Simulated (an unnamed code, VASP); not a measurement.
## Si3F2: VASP beside the unnamed code

```
CELL_PARAMETERS angstrom
1.60852 0.92868 7.45630
-1.60852 0.92868 7.45630
0.00000 -1.85736 7.45630
ATOMIC_POSITIONS crystal
Si 0.00000 0.00000 0.00000
Si 0.20950 0.20950 0.20950
Si 0.79050 0.79050 0.79050
F 0.40000 0.40000 0.40000
F 0.60000 0.60000 0.60000
```

Alike in both runs: task relaxation of cell and atoms; functional PBE; k mesh 6 × 6 × 6; occupations gaussian, width 0.1 eV; no spin polarisation.

|  | VASP | unnamed code |
| --- | --- | --- |
| version | VASP 6.6.1 | unnamed code |
| potentials or method | VASP PAW PBE potentials, release 64 (Si, F), cutoff 600 eV | scalar-relativistic, plane waves, PAW |
| valence electrons in the cell | 26 | 26 |

```tsv
	VASP	unnamed code	unnamed code less VASP
relaxed volume (Å³/atom)	18.79	13.51	-5.274
relaxed cell length with the largest relative difference (Å)	8.038	9.711	+1.6738
```

One of these differences is far larger than is usual between the two programs; its cause wasn't traced.

Noted on VASP's run: the volume moved by over 15 %.

Time and hardware:

- unnamed code: 20 s of wall time on 1 thread of an Intel Xeon 6975P-C (Granite Rapids), started by `dft run input.yaml --threads 1 --pin off --max-ram 2560MiB --backend cpu --events-out ev --progress --plain --runs-dir out`.

Each run was timed once on a shared host, so it is rough. The unnamed code's time covers its whole relaxation, of 16 steps. The unnamed code was a development build. These times show the scale of the cost.
